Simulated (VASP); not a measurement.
# PtSeS: single point with PBE+D3(BJ)

The system is PtSeS, a slab with vacuum.

```xyz
3
Lattice="3.4830 0.0000 0.0000 -1.7415 3.0163 0.0000 0.0000 0.0000 32.0000" Properties=species:S:1:pos:R:3 pbc="T T T"
Pt    0.0000    0.0000   16.1015
S     0.0000    2.0109   17.4239
Se    0.0000    2.0109   14.4746
```

- Program: VASP 6.6.1
- Task: single point
- Functional: PBE
- Dispersion: D3(BJ)
- Potentials or basis: VASP PAW PBE potentials, release 64 (Pt, S, Se)
- Cutoff: 400 eV
- k mesh: 9 × 9 × 1
- Occupations: gaussian, width 0.1 eV
- Spin: no spin polarisation

```json
{
 "Largest force": "0.035 eV/Å",
 "Band gap on the k mesh": "zero (bands 11 and 12 overlap by 0.54 eV)",
 "Dispersion energy per atom": "-0.299 eV"
}
```

Forces in eV/Å, atoms in the order of the input:
```
Pt   0.000  0.000  0.031
S    0.000  0.000 -0.035
Se   0.000  0.000  0.003
```

Levels at points of the mesh, in eV from the Fermi level:
```csv
k point,band 7,band 8,band 9,band 10,band 11,band 12,band 13,band 14,band 15,band 16
"(0.00, 0.00, 0.00)",-4.38,-2.95,-1.65,0.51,0.51,0.83,0.83,3.00,4.33,4.65
```

It took 68 s on 1 thread of Intel(R) Xeon(R) Processor (Emerald Rapids) (shared host), peak memory 0.36 GiB.

Caveat: spin-orbit coupling is left out, which moves the levels of the heavy elements.
